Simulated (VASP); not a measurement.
A run of VASP 6.6.1:

File INCAR:

```
SYSTEM = CdF2
PREC = Accurate
ENCUT = 600
EDIFF = 1E-6
ISMEAR = 0
SIGMA = 0.02
LREAL = .False.
LASPH = .True.
NELM = 120
ALGO = Normal
ISIF = 2
LWAVE = .False.
LCHARG = .False.
GGA = PE
NBANDS = 20
GGA_COMPAT = .False.
```

KPOINTS

```
regular mesh
0
Gamma
  8 8 8
  0 0 0
```

POSCAR

```
CdF2
1.0
    0.0000000000      2.7406998189      2.7406998189
    2.7406998189      0.0000000000      2.7406998189
    2.7406998189      2.7406998189      0.0000000000
Cd F
1 2
Direct
    0.0000000000      0.0000000000      0.0000000000
    0.2500000000      0.2500000000      0.2500000000
    0.7500000000      0.7500000000      0.7500000000
```

Potentials or basis: VASP PAW PBE potentials, release 64 (Cd, F).

Command:

```bash
$ cat potpaw_PBE.64/Cd/POTCAR potpaw_PBE.64/F/POTCAR > POTCAR
$ mpirun -np 1 vasp_std > vasp.out
```

Hardware: 1 thread of Intel Xeon 8259CL, on a shared host.

Problem. How long does it take, and how much memory?

Solution. It took 44 s on 1 thread of Intel Xeon 8259CL, on a shared host, peak memory 0.18 GiB. Counts: scf iterations 14, k points 29.
